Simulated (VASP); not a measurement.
# Hf in VASP: further runs

The runs below take Hf through single point, with PBE.

Program: VASP 6.6.1. These are calculated values, not measurements. Logs are shortened: lines on timing, memory, paths and dates and some standing lists are left out, and cuts for length are marked.

### Step 1. The cell of the first run

The structure is cubic, space group Fm-3m (No. 225). Conventional cell: a = 4.485 Å, b = 4.485 Å, c = 4.485 Å, α = 90.00°, β = 90.00°, γ = 90.00°. Hf (site symmetry m-3m) has 12 Hf at 3.17 Å within 4.2 Å.

### Step 2. Single point, PBE

INCAR

```
SYSTEM = Hf
PREC     = Accurate       ! precision mode
ENCUT    = 520            ! plane-wave cutoff, eV
EDIFF    = 1E-6           ! SCF threshold, eV
ISMEAR   = -5             ! smearing method
SIGMA    = 0.1            ! smearing width, eV
LREAL    = .False.        ! projectors in reciprocal space
LASPH    = .True.         ! aspherical terms in the spheres
NELM     = 80             ! most SCF steps
ALGO     = Normal         ! electronic algorithm
ISIF     = 2              ! what is computed and relaxed
LWAVE    = .False.        ! write WAVECAR
LCHARG   = .False.        ! write CHGCAR
GGA      = PE             ! functional
NBANDS   = 11             ! bands
```

KPOINTS

```
regular mesh
0
Gamma
  13 13 13
  0 0 0
```

POSCAR

```
Hf
1.0
    0.0000000000      2.2424017020      2.2424017020
    2.2424017020      0.0000000000      2.2424017020
    2.2424017020      2.2424017020      0.0000000000
Hf
1
Direct
    0.0000000000      0.0000000000      0.0000000000
```

Potentials or basis: VASP PAW PBE potentials, release 64 (Hf_pv).

On the command line:

```bash
> cat potpaw_PBE.64/Hf_pv/POTCAR > POTCAR
> mpirun -np 1 vasp_std > vasp.out
```

OUTCAR:

```text
SYSTEM = Hf
   PREC = Accurate
   ENCUT = 520
   EDIFF = 1E-6
   ISMEAR = -5
   LREAL = .False.
   LASPH = .True.
   NELM = 80
   ISIF = 2
   GGA = PE

 ion  position               nearest neighbor table
   1  0.000  0.000  0.000-

  LATTYP: Found a face centered cubic cell.
 ALAT       =     4.4848034040

  Lattice vectors:

 A1 = (   0.0000000000,   2.2424017020,   2.2424017020)
 A2 = (   2.2424017020,   0.0000000000,   2.2424017020)
 A3 = (   2.2424017020,   2.2424017020,   0.0000000000)

Analysis of symmetry for initial positions (statically):
=====================================================================
 Subroutine PRICEL returns:
 Original cell was already a primitive cell.

 Routine SETGRP: Setting up the symmetry group for a
 face centered cubic supercell.

 Subroutine GETGRP returns: Found 48 space group operations
[... 9 lines left out ...]

 Routine SETGRP: Setting up the symmetry group for a
 face centered cubic supercell.

 Subroutine GETGRP returns: Found 48 space group operations
[... 11 lines left out ...]
                                     Primitive cell

  volume of cell :      22.5512

  direct lattice vectors                    reciprocal lattice vectors
     0.000000000  2.242401702  2.242401702    -0.222975214  0.222975214  0.222975214
     2.242401702  0.000000000  2.242401702     0.222975214 -0.222975214  0.222975214
     2.242401702  2.242401702  0.000000000     0.222975214  0.222975214 -0.222975214

  length of vectors
     3.171234899  3.171234899  3.171234899     0.386204400  0.386204400  0.386204400

  position of ions in fractional coordinates (direct lattice)
     0.000000000  0.000000000  0.000000000

  ion indices of the primitive-cell ions
   primitive index   ion index
                 1           1

----------------------------------------------------------------------------------------

 KPOINTS: regular mesh

Automatic generation of k-mesh.
 Grid dimensions read from file:
 generate k-points for:   13   13   13

 Generating k-lattice:

  Cartesian coordinates                     Fractional coordinates (reciprocal lattice)
    -0.017151940  0.017151940  0.017151940     0.076923077  0.000000000  0.000000000
     0.017151940 -0.017151940  0.017151940     0.000000000  0.076923077  0.000000000
     0.017151940  0.017151940 -0.017151940     0.000000000  0.000000000  0.076923077

  Length of vectors
     0.029708031  0.029708031  0.029708031

  Shift w.r.t. Gamma in fractional coordinates (k-lattice)
     0.000000000  0.000000000  0.000000000

 TETIRR: Found    322 inequivalent tetrahedra from    13182

 Subroutine IBZKPT returns following result:
 ===========================================

 Found     84 irreducible k-points:

 Following reciprocal coordinates:
            Coordinates               Weight
  0.000000  0.000000  0.000000      1.000000
  0.076923  0.000000  0.000000      8.000000
  0.153846  0.000000  0.000000      8.000000
  0.230769  0.000000  0.000000      8.000000
  0.307692  0.000000  0.000000      8.000000
  0.384615  0.000000  0.000000      8.000000
[... 16 lines left out ...]
  0.384615  0.153846  0.000000     24.000000
  0.461538  0.153846  0.000000     24.000000
 [... further k-points ...]
   k-points           NKPTS =     84   k-points in BZ     NKDIM =     84   number of bands    NBANDS=     11
   number of dos      NEDOS =    301   number of ions     NIONS =      1
   total plane-waves  NPLWV =  13824
   dimension x,y,z NGX =    24 NGY =   24 NGZ =   24
   dimension x,y,z NGXF=    48 NGYF=   48 NGZF=   48
   ions per type =               1
   NGX,Y,Z   is equivalent  to a cutoff of  12.58, 12.58, 12.58 a.u.
   NGXF,Y,Z  is equivalent  to a cutoff of  25.16, 25.16, 25.16 a.u.
 SYSTEM =  Hf
   PREC   = accura    normal or accurate (medium, high low for compatibility)
   ISTART =      0    job   : 0-new  1-cont  2-samecut
   ICHARG =      2    charge: 1-file 2-atom 10-const
   ISPIN  =      1    spin polarized calculation?
   LNONCOLLINEAR =      F non collinear calculations
   LSORBIT =      F    spin-orbit coupling
   LASPH  =      T    aspherical Exc in radial PAW
   ENCUT  =  520.0 eV  38.22 Ry    6.18 a.u.   5.90  5.90  5.90*2*pi/ulx,y,z
   NELM   =     80;   NELMIN=  2; NELMDL= -5     # of ELM steps
   EDIFF  = 0.1E-05   stopping-criterion for ELM
   LREAL  =      F    real-space projection
   EDIFFG = 0.1E-04   stopping-criterion for IOM
   NSW    =      0    number of steps for IOM
   IBRION =     -1    ionic relax: 0-MD 1-quasi-New 2-CG
   NFREE  =      0    steps in history (QN), initial steepest desc. (CG)
   ISIF   =      2    stress and relaxation
   ISYM   =      2    0-nonsym 1-usesym 2-fastsym
   POTIM  = 0.5000    time-step for ionic-motion
   TEBEG  =    0.0;   TEEND  =   0.0 temperature during run
   PSTRESS=    0.0 pullay stress
   NELECT =      10.0000    total number of electrons
   NUPDOWN=      -1.0000    fix difference up-down
   EMIN   =  10.00;   EMAX   =-10.00  energy-range for DOS
   EFERMI =   0.00;   METHOD = LEGACY
   ISMEAR =    -5;   SIGMA  =   0.10  broadening in eV -4-tet -1-fermi 0-gaus
   EFERMI_NEDOS =   21; number of points for ismear=-14 and -15
   IALGO  =     38    algorithm
   IMIX   =      4    mixing-type and parameters
     AMIX     =   0.40;   BMIX     =  1.00
     AMIX_MAG =   1.60;   BMIX_MAG =  1.00
  volume/ion in A,a.u.               =      22.55       152.18
  Fermi-wavevector in a.u.,A,eV,Ry     =   1.248393  2.359121 21.204486  1.558486
  Thomas-Fermi vector in A             =   2.382482
   LORBIT       =      0    0 simple, 1 ext, 2 COOP (PROOUT), +10 PAW based schemes
   GGA     = PE    functional components
   LHFCALC =     F    Hartree Fock is set to
   AEXX    =    0.0000 exact exchange contribution
   IVDW    =     0    specifies the selected vdW correction
   LEPSILON=     F    determine dielectric tensor
   LRPA    =     F    only Hartree local field effects (RPA)
 non-spin polarized calculation
 Fermi weights with tetrahedron method with Bloechl corrections
  energy-cutoff  :      520.00
  volume of cell :       22.55
 maximum number of plane-waves:       620
   NGX = 11   NGY = 11   NGZ = 11

 number of electron      10.0000000 magnetization

 number of electron       9.9999999 magnetization

 Free energy of the ion-electron system (eV)
  ---------------------------------------------------
  ext. energy  EPLUGINS =         0.00000000
  ---------------------------------------------------
  free energy    TOTEN  =        -9.85255314 eV

  energy without entropy =       -9.85255314  energy(sigma->0) =       -9.85255314

 E-fermi :   4.6913     XC(G=0): -11.2503

 val. band max:        4.7123033679   @ k =  -0.1538   0.1538   0.0000
 cond. band min:       4.6987317775   @ k =  -0.3846   0.3077   0.1538
 fundamental gap:     -0.0135715904
 Fermi energy:         4.6913332993

 k-point     1 :       0.0000    0.0000    0.0000
  band No.  band energies     occupation
      1     -25.3642      2.00000
      2     -25.3642      2.00000
      3     -25.3642      2.00000
      4      -2.4980      2.00000
      5       6.0823      0.00000
      6       6.0823      0.00000
      7       6.0823      0.00000
      8       8.8441      0.00000
      9       8.8441      0.00000
     10      15.9719      0.00000
     11      17.7184      0.00000

 k-point     2 :       0.0769    0.0000    0.0000
  band No.  band energies     occupation
      1     -25.4123      2.00000
      2     -25.3703      2.00000
      3     -25.3703      2.00000
      4      -2.2936      2.00000
      5       5.8750      0.00000
      6       6.1795      0.00000
      7       6.1795      0.00000
      8       8.7391      0.00000
      9       8.7391      0.00000
     10      16.4255      0.00000
     11      17.7175      0.00000

 k-point     3 :       0.1538    0.0000    0.0000
  band No.  band energies     occupation
      1     -25.5435      2.00000
      2     -25.3872      2.00000
      3     -25.3872      2.00000
      4      -1.7131      2.00000
      5       5.3922      0.00000
      6       6.3901      0.00000
      7       6.3901      0.00000
      8       8.5723      0.00000
      9       8.5723      0.00000
     10      17.2243      0.00000
     11      17.7157      0.00000

 k-point     4 :       0.2308    0.0000    0.0000
  band No.  band energies     occupation
      1     -25.7238      2.00000
      2     -25.4109      2.00000
      3     -25.4109      2.00000
      4      -0.8628      2.00000
      5       4.9041     -0.28627
      6       6.4618      0.00000
      7       6.4618      0.00000
      8       8.7192      0.00000
      9       8.7192      0.00000
     10      16.2651      0.00000
     11      17.7196      0.00000

 k-point     5 :       0.3077    0.0000    0.0000
  band No.  band energies     occupation
      1     -25.9095      2.00000
      2     -25.4359      2.00000
      3     -25.4359      2.00000
      4       0.0513      2.00000
      5       4.6594      1.74578
      6       6.2770      0.00000
      7       6.2770      0.00000
      8       9.3551      0.00000
      9       9.3551      0.00000
     10      15.2562      0.00000
     11      17.7134      0.00000
[... 211 lines left out ...]
 k-point    21 :       0.2308    0.1538    0.0000
  band No.  band energies     occupation
      1     -25.6551      2.00000
      2     -25.4565      2.00000
      3     -25.4507      2.00000
      4      -0.8056      2.00000
      5       4.5873      1.46661
      6       6.5629      0.00000
      7       7.0051      0.00000
      8       7.4863      0.00000
      9       9.4422      0.00000
     10      17.7110      0.00000
     11      18.3991      0.00000

 k-point    22 :       0.3077    0.1538    0.0000
  band No.  band energies     occupation
      1     -25.8077      2.00000
      2     -25.4844      2.00000
      3     -25.4807      2.00000
      4       0.0563      2.00000
      5       4.2494      2.06522
      6       5.9389      0.00000
      7       7.0631      0.00000
      8       8.3139      0.00000
      9       9.9015      0.00000
     10      17.1495      0.00000
     11      17.7306      0.00000

 k-point    23 :       0.3846    0.1538    0.0000
  band No.  band energies     occupation
      1     -25.9516      2.00000
      2     -25.5189      2.00000
      3     -25.5039      2.00000
      4       0.9313      2.00000
      5       4.1283      2.00000
      6       5.4725      0.00000
      7       6.8850      0.00000
      8       9.4147      0.00000
      9      10.5702      0.00000
     10      15.6973      0.00000
     11      17.7218      0.00000

 k-point    24 :       0.4615    0.1538    0.0000
  band No.  band energies     occupation
      1     -26.0545      2.00000
      2     -25.5574      2.00000
      3     -25.5107      2.00000
      4       1.5414      2.00000
      5       4.2173      2.03385
      6       5.3474      0.00000
      7       6.6538      0.00000
      8      10.6184      0.00000
      9      11.0197      0.00000
     10      14.1209      0.00000
     11      17.5655      0.00000

 [... further k-points ...]
[... 5 lines left out ...]
  --------------------------------------------------------------------------------------
  -------------------------------------------------------------------------------------
  Total       -0.0488709     -0.0488709     -0.0488709     -0.0000000     -0.0000000      0.0000000
  in kB       -3.4720865     -3.4720865     -3.4720865     -0.0000000     -0.0000000      0.0000000
  external PRESSURE =      -3.4720865 kB  Pullay stress =       0.0000000 kB

 VOLUME and BASIS-vectors are now :
 -----------------------------------------------------------------------------
  energy-cutoff  :      520.00
  volume of cell :       22.55
      direct lattice vectors                 reciprocal lattice vectors
     0.000000000  2.242401702  2.242401702    -0.222975214  0.222975214  0.222975214
     2.242401702  0.000000000  2.242401702     0.222975214 -0.222975214  0.222975214
     2.242401702  2.242401702  0.000000000     0.222975214  0.222975214 -0.222975214

 POSITION                                       TOTAL-FORCE (eV/Angst)
 -----------------------------------------------------------------------------------
      0.00000      0.00000      0.00000        -0.000000      0.000000     -0.000000
 -----------------------------------------------------------------------------------
    total drift:                               -0.000000     -0.000000     -0.000000

  FREE ENERGIE OF THE ION-ELECTRON SYSTEM (eV)
  ---------------------------------------------------
  free  energy   TOTEN  =        -9.8525531408 eV

  energy  without entropy=       -9.8525531408  energy(sigma->0) =       -9.85255314
```

It took 10 s on 1 thread of AMD EPYC 9R45 (Zen 5), shared host; peak memory 0.12 GiB.

Results:

- Free energy: -9.8526 eV
- Pressure: -0.3 GPa
- Band gap on the k mesh: zero (band 5 reaches 6.08 eV, above the bottom of band 6 at 4.14 eV)

Levels at points of the mesh, in eV from the Fermi level:
```tsv
k point	band 1	band 2	band 3	band 4	band 5	band 6	band 7	band 8	band 9	band 10
(0.00, 0.00, 0.00)	-30.06	-30.06	-30.06	-7.19	1.39	1.39	1.39	4.15	4.15	11.28
```

Caveat: spin-orbit coupling is left out, which moves the levels of the heavy elements; tetrahedron occupations give inexact forces and stress in metals.

### Step 3. Single point, PBE (z stretched by +1 % at fixed volume)

INCAR

```
SYSTEM = Hf
PREC = Accurate
ENCUT = 520
EDIFF = 1E-7
ISMEAR = -1
SIGMA = 0.05
LREAL = .FALSE.
LASPH = .TRUE.
NELM = 100
ALGO = Normal
ISIF = 2
LWAVE = .FALSE.
LCHARG = .TRUE.
GGA = PE
LELF = .TRUE.
LVHAR = .TRUE.
NBANDS = 11
```

KPOINTS

```
regular mesh
0
G
  13 13 13
  0 0 0
```

POSCAR

```
Hf
1.0
    0.0000000000      2.2312730889      2.2648257190
    2.2312730889      0.0000000000      2.2648257190
    2.2312730889      2.2312730889      0.0000000000
Hf
1
Direct
    0.0000000000      0.0000000000      0.0000000000
```

Potentials or basis: VASP PAW PBE potentials, release 64 (Hf_pv).

On the command line:

```bash
> cat potpaw_PBE.64/Hf_pv/POTCAR > POTCAR
> mpirun -np 1 vasp_std > vasp.out
```

Wall time 24 s (1 thread of AMD EPYC 9R45 (Zen 5), shared host); peak memory 0.14 GiB.

The run converged. Its results:

```yaml
Free_energy: -9.8588 eV
Pressure: -0.4 GPa
Band_gap_on_the_k_mesh: zero (band 5 reaches 5.97 eV, above the bottom of band 6 at 4.08 eV)
```

Stress tensor (GPa, compression positive):
```
-0.15  0.00  0.00
 0.00 -0.15  0.00
 0.00  0.00 -0.98
```

Levels at points of the mesh, in eV from the Fermi level:
| k point | band 2 | band 3 | band 4 | band 5 | band 6 | band 7 | band 8 | band 9 |
| --- | --- | --- | --- | --- | --- | --- | --- | --- |
| (0.00, 0.00, 0.00) | -30.04 | -30.04 | -7.18 | 1.30 | 1.47 | 1.47 | 4.04 | 4.29 |

Caveat: spin-orbit coupling is left out, which moves the levels of the heavy elements.

### Step 4. Single point, PBE (xy shear strain of +1.5 %)

INCAR

```
SYSTEM = Hf
  ALGO = Normal
  EDIFF = 1E-6
  ENCUT = 520
  GGA = PE
  ISIF = 2
  ISMEAR = -1
  LASPH = .True.
  LCHARG = .False.
  LREAL = .False.
  LWAVE = .False.
  NBANDS = 11
  NELM = 80
  PREC = Accurate
  SIGMA = 0.05
```

KPOINTS

```
k-points
0
Gamma
  13 13 13
  0 0 0
```

POSCAR

```
Hf
1.0
    0.0168180128      2.2424017020      2.2424017020
    2.2424017020      0.0168180128      2.2424017020
    2.2592197148      2.2592197148      0.0000000000
Hf
1
Direct
    0.0000000000      0.0000000000      0.0000000000
```

On the command line:

```bash
> cat potpaw_PBE.64/Hf_pv/POTCAR > POTCAR
> mpirun -np 1 vasp_std > vasp.out
```

Run time: 36 s. Hardware: 1 thread of AMD EPYC 9R45 (Zen 5), shared host; peak memory 0.18 GiB.

It converged, with:

| Quantity | Value |
| --- | --- |
| Free energy | -9.8582 eV |
| Pressure | -0.4 GPa |
| Band gap on the k mesh | zero (band 5 reaches 5.97 eV, above the bottom of band 6 at 4.12 eV) |

Stress tensor (GPa, compression positive):
```
-0.39 -1.05  0.00
-1.05 -0.39  0.00
 0.00  0.00 -0.41
```

Levels at points of the mesh, in eV from the Fermi level:
```csv
k point,band 1,band 2,band 3,band 4,band 5,band 6,band 7,band 8,band 9,band 10
"(0.00, 0.00, 0.00)",-30.04,-30.03,-30.02,-7.17,1.29,1.40,1.53,4.17,4.17,11.30
```

Caveat: the cell differs from its parent crystal (xy shear strain of +1.5 %); spin-orbit coupling is left out, which moves the levels of the heavy elements.

### Step 5. Summary

| cell | smearing | gap on the mesh (eV) | pressure (GPa) |
| --- | --- | --- | --- |
| a = 3.171 Å, angles 60.0°, 1 atom | tetrahedron | none | -0.3 |
| a = 3.179, b = 3.179, c = 3.155 Å, angles 60.2, 60.2, 59.5°, 1 atom | fermi-dirac 0.05 eV | none | -0.4 |
| a = 3.171, b = 3.171, c = 3.195 Å, angles 59.8, 59.8, 59.5°, 1 atom | fermi-dirac 0.05 eV | none | -0.4 |

Alike in all rows: task single point; level PBE; potentials or basis VASP PAW PBE potentials, release 64 (Hf_pv); no spin polarisation; k mesh 13 × 13 × 13; cutoff (eV) 520.

Caveats: spin-orbit coupling is left out, which moves the levels of the heavy elements; tetrahedron occupations give inexact forces and stress in metals (some runs).

Total energies depend on the potentials used, so only differences within one code and one set of settings carry meaning.
